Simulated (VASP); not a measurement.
# Ga3Se (P1) in VASP: notebook, part 2 of 2

VASP 6.6.1. The steps go on from the part before.

**3. Single point, PBE+D3(BJ)**

This run uses another cell than the first one, of 21.29 Å³/atom, 1.005 times its volume.

INCAR

```
SYSTEM = Ga3Se
ALGO = Normal ; EDIFF = 1E-6
ENCUT = 500 ; GGA = PE
GGA_COMPAT = .FALSE. ; ISIF = 2
ISMEAR = -1 ; IVDW = 12
LASPH = .TRUE. ; LCHARG = .FALSE.
LREAL = .FALSE. ; LWAVE = .FALSE.
NBANDS = 30 ; NELM = 120
PREC = Accurate ; SIGMA = 0.1
```

KPOINTS

```
k-points
0
G
  4 4 4
  0 0 0
```

POSCAR

```
Ga3Se
1.0
    4.3413100000      0.0021800000      0.0006200000
    0.0021800000      4.4800900000     -0.0006700000
    0.0006200000     -0.0006700000      4.3779600000
Ga Se
3 1
Direct
    0.0008500000      0.5021400000      0.4971400000
    0.5029800000      0.0005700000      0.5061300000
    0.5008500000      0.4974000000      0.0063700000
    0.9934600000      0.0000500000      0.9935300000
```

Potentials or basis: VASP PAW PBE potentials, release 64 (Ga_d, Se).

Run with:

```
> cat potpaw_PBE.64/Ga_d/POTCAR potpaw_PBE.64/Se/POTCAR > POTCAR
> mpirun -np 1 vasp_std > vasp.out
```

OUTCAR:

```text
SYSTEM = Ga3Se
   EDIFF = 1E-6
   ENCUT = 500
   GGA = PE
   ISIF = 2
   ISMEAR = -1
   IVDW = 12
   LASPH = .TRUE.
   LREAL = .FALSE.
   NELM = 120
   PREC = Accurate
 IVDW          = 12

 ion  position               nearest neighbor table
   1  0.001  0.502  0.497-
   2  0.503  0.001  0.506-
   3  0.501  0.497  0.006-
   4  0.993  0.000  0.994-

  LATTYP: Found a triclinic cell.
 ALAT       =     6.2353611595
 B/A-ratio  =     0.6962404391
 C/A-ratio  =     0.7021181265
 COS(alpha) =     0.0002843556
 COS(beta)  =     0.0004153404
 COS(gamma) =     0.6955300404

  Lattice vectors:

 A1 = (   4.3391300000,  -4.4779100000,   0.0012900000)
 A2 = (   4.3413100000,   0.0021800000,   0.0006200000)
 A3 = (   0.0006200000,  -0.0006700000,   4.3779600000)

Analysis of symmetry for initial positions (statically):
=====================================================================
 Subroutine PRICEL returns:
 Original cell was already a primitive cell.

 Routine SETGRP: Setting up the symmetry group for a
 triclinic supercell.

 Subroutine GETGRP returns: Found  1 space group operations
 (whereof  1 operations were pure point group operations)
 out of a pool of  2 trial point group operations.

The static configuration has the point symmetry C_1 .

Analysis of symmetry for dynamics (positions and initial velocities):
=====================================================================
 Subroutine PRICEL returns:
 Original cell was already a primitive cell.

 Routine SETGRP: Setting up the symmetry group for a
 triclinic supercell.

 Subroutine GETGRP returns: Found  1 space group operations
 (whereof  1 operations were pure point group operations)
 out of a pool of  2 trial point group operations.

The dynamic configuration has the point symmetry C_1 .

 Subroutine INISYM returns: Found  1 space group operations
 (whereof  1 operations are pure point group operations),
 and found     1 'primitive' translations

----------------------------------------------------------------------------------------

                                     Primitive cell

  volume of cell :      85.1489

  direct lattice vectors                    reciprocal lattice vectors
     4.341310000  0.002180000  0.000620000     0.230345279 -0.000112090 -0.000032638
     0.002180000  4.480090000 -0.000670000    -0.000112090  0.223209861  0.000034176
     0.000620000 -0.000670000  4.377960000    -0.000032638  0.000034176  0.228416898

  length of vectors
     4.341310592  4.480090580  4.377960095     0.230345309  0.223209892  0.228416903

  position of ions in fractional coordinates (direct lattice)
     0.000850000  0.502140000  0.497140000
     0.502980000  0.000570000  0.506130000
     0.500850000  0.497400000  0.006370000
     0.993460000  0.000050000  0.993530000

  ion indices of the primitive-cell ions
   primitive index   ion index
                 1           1
                 2           2
                 3           3
                 4           4

----------------------------------------------------------------------------------------

 KPOINTS: k-points

Automatic generation of k-mesh.
 Grid dimensions read from file:
 generate k-points for:    4    4    4

 Generating k-lattice:

  Cartesian coordinates                     Fractional coordinates (reciprocal lattice)
     0.057586320 -0.000028023 -0.000008160     0.250000000 -0.000000000 -0.000000000
    -0.000028023  0.055802465  0.000008544     0.000000000  0.250000000 -0.000000000
    -0.000008160  0.000008544  0.057104225    -0.000000000 -0.000000000  0.250000000

  Length of vectors
     0.057586327  0.055802473  0.057104226

  Shift w.r.t. Gamma in fractional coordinates (k-lattice)
     0.000000000  0.000000000  0.000000000

 Subroutine IBZKPT returns following result:
 ===========================================

 Found     36 irreducible k-points:

 Following reciprocal coordinates:
            Coordinates               Weight
  0.000000  0.000000  0.000000      1.000000
  0.250000 -0.000000  0.000000      2.000000
  0.500000 -0.000000  0.000000      1.000000
  0.000000  0.250000  0.000000      2.000000
  0.250000  0.250000  0.000000      2.000000
  0.500000  0.250000  0.000000      2.000000
[... 16 lines left out ...]
  0.000000 -0.250000  0.250000      2.000000
  0.250000 -0.250000  0.250000      2.000000
 [... further k-points ...]
   k-points           NKPTS =     36   k-points in BZ     NKDIM =     36   number of bands    NBANDS=     30
   number of dos      NEDOS =    301   number of ions     NIONS =      4
   total plane-waves  NPLWV =  36864
   dimension x,y,z NGX =    32 NGY =   36 NGZ =   32
   dimension x,y,z NGXF=    64 NGYF=   72 NGZF=   64
   ions per type =               3   1
   NGX,Y,Z   is equivalent  to a cutoff of  12.25, 13.36, 12.15 a.u.
   NGXF,Y,Z  is equivalent  to a cutoff of  24.51, 26.72, 24.30 a.u.
 SYSTEM =  Ga3Se
   PREC   = accura    normal or accurate (medium, high low for compatibility)
   ISTART =      0    job   : 0-new  1-cont  2-samecut
   ICHARG =      2    charge: 1-file 2-atom 10-const
   ISPIN  =      1    spin polarized calculation?
   LNONCOLLINEAR =      F non collinear calculations
   LSORBIT =      F    spin-orbit coupling
   LASPH  =      T    aspherical Exc in radial PAW
   ENCUT  =  500.0 eV  36.75 Ry    6.06 a.u.   7.92  8.17  7.98*2*pi/ulx,y,z
   NELM   =    120;   NELMIN=  2; NELMDL= -5     # of ELM steps
   EDIFF  = 0.1E-05   stopping-criterion for ELM
   LREAL  =      F    real-space projection
   EDIFFG = 0.1E-04   stopping-criterion for IOM
   NSW    =      0    number of steps for IOM
   IBRION =     -1    ionic relax: 0-MD 1-quasi-New 2-CG
   NFREE  =      0    steps in history (QN), initial steepest desc. (CG)
   ISIF   =      2    stress and relaxation
   ISYM   =      2    0-nonsym 1-usesym 2-fastsym
   POTIM  = 0.5000    time-step for ionic-motion
   TEBEG  =    0.0;   TEEND  =   0.0 temperature during run
   PSTRESS=    0.0 pullay stress
   NELECT =      45.0000    total number of electrons
   NUPDOWN=      -1.0000    fix difference up-down
   EMIN   =  10.00;   EMAX   =-10.00  energy-range for DOS
   EFERMI =   0.00;   METHOD = LEGACY
   ISMEAR =    -1;   SIGMA  =   0.10  broadening in eV -4-tet -1-fermi 0-gaus
   EFERMI_NEDOS =   21; number of points for ismear=-14 and -15
   IALGO  =     38    algorithm
   IMIX   =      4    mixing-type and parameters
     AMIX     =   0.40;   BMIX     =  1.00
     AMIX_MAG =   1.60;   BMIX_MAG =  1.00
  volume/ion in A,a.u.               =      21.29       143.65
  Fermi-wavevector in a.u.,A,eV,Ry     =   1.323587  2.501217 23.835821  1.751883
  Thomas-Fermi vector in A             =   2.453184
   LORBIT       =      0    0 simple, 1 ext, 2 COOP (PROOUT), +10 PAW based schemes
   GGA     = PE    functional components
   LHFCALC =     F    Hartree Fock is set to
   AEXX    =    0.0000 exact exchange contribution
   IVDW    =    12    specifies the selected vdW correction
   LEPSILON=     F    determine dielectric tensor
   LRPA    =     F    only Hartree local field effects (RPA)
 non-spin polarized calculation
  energy-cutoff  :      500.00
  volume of cell :       85.15
 maximum number of plane-waves:      2208
   NGX = 15   NGY = 17   NGZ = 15

 number of electron      45.0000005 magnetization

 Free energy of the ion-electron system (eV)
  ---------------------------------------------------
  ext. energy  EPLUGINS =         0.00000000
  ---------------------------------------------------
  free energy    TOTEN  =       -12.38473153 eV

  energy without entropy =      -12.33239121  energy(sigma->0) =      -12.35856137

 E-fermi :   4.8421     XC(G=0): -10.3719

 val. band max:        4.8362298971   @ k =  -0.2500   0.2500   0.5000
 cond. band min:       4.8865024668   @ k =   0.2500   0.5000   0.2500
 fundamental gap:      0.0502725697
 Fermi energy:         4.8420827522

 k-point     1 :       0.0000    0.0000    0.0000
  band No.  band energies     occupation
      1     -10.2416      2.00000
      2     -10.2382      2.00000
      3     -10.2083      2.00000
      4     -10.2002      2.00000
      5     -10.1829      2.00000
      6     -10.1343      2.00000
[... 781 lines left out ...]
     29      10.7922      0.00000
     30      12.8205      0.00000

 [... further k-points ...]

------------------------ aborting loop because EDIFF is reached ----------------------------------------

 Edisp (eV)   -1.19893

 E8    (eV) :    -0.5393

  FORCE on cell =-STRESS in cart. coord.  units (eV):
  Direction    XX          YY          ZZ          XY          YZ          ZX
  --------------------------------------------------------------------------------------
  -------------------------------------------------------------------------------------
  Total      -0.80768    -0.84536    -0.84705     0.00719    -0.00039    -0.00259
  in kB     -15.19752   -15.90650   -15.93825     0.13531    -0.00727    -0.04872
  external pressure =      -15.68 kB  Pullay stress =        0.00 kB

 VOLUME and BASIS-vectors are now :
 -----------------------------------------------------------------------------
  energy-cutoff  :      500.00
  volume of cell :       85.15
      direct lattice vectors                 reciprocal lattice vectors
     4.341310000  0.002180000  0.000620000     0.230345279 -0.000112090 -0.000032638
     0.002180000  4.480090000 -0.000670000    -0.000112090  0.223209861  0.000034176
     0.000620000 -0.000670000  4.377960000    -0.000032638  0.000034176  0.228416898

 POSITION                                       TOTAL-FORCE (eV/Angst)
 -----------------------------------------------------------------------------------
      0.00509      2.24930      2.17612         0.028284      0.000307      0.017805
      2.18391      0.00331      2.21613        -0.027551     -0.006160     -0.007983
      2.17543      2.22948      0.02786        -0.022244      0.007418     -0.017161
      4.31353      0.00172      4.35025         0.021511     -0.001566      0.007339
 -----------------------------------------------------------------------------------
    total drift:                               -0.000442     -0.000313      0.000330

  FREE ENERGIE OF THE ION-ELECTRON SYSTEM (eV)
  ---------------------------------------------------
  free  energy   TOTEN  =       -13.5836631677 eV

  energy  without entropy=      -13.5313228554  energy(sigma->0) =      -13.55749301
```

stdout:

```text
POSCAR found type information on POSCAR GaSe
 POSCAR found :  2 types and       4 ions
 scaLAPACK will be used
 LDA part: xc-table for (Slater+PW92), standard interpolation
 POSCAR, INCAR and KPOINTS ok, starting setup
 FFT: planning ... GRIDC
 FFT: planning ... GRID_SOFT
 FFT: planning ... GRID
 WAVECAR not read
 entering main loop
```

It took 28 s on 1 thread of Intel Xeon 6975P-C (Granite Rapids), shared host; peak memory 0.23 GiB.

What came out:

```
Free energy                : -13.5837 eV
Pressure                   : -1.6 GPa
Largest force              : 0.033 eV/Å
Dispersion energy per atom : -0.300 eV
```

Forces on the atoms (eV/Å):
```
Ga   0.028  0.000  0.018
Ga  -0.028 -0.006 -0.008
Ga  -0.022  0.007 -0.017
Se   0.022 -0.002  0.007
```

Caveat: the k points lie up to 0.36 Å⁻¹ apart; pairwise dispersion overbinds metals, which lowers pressure and volume.
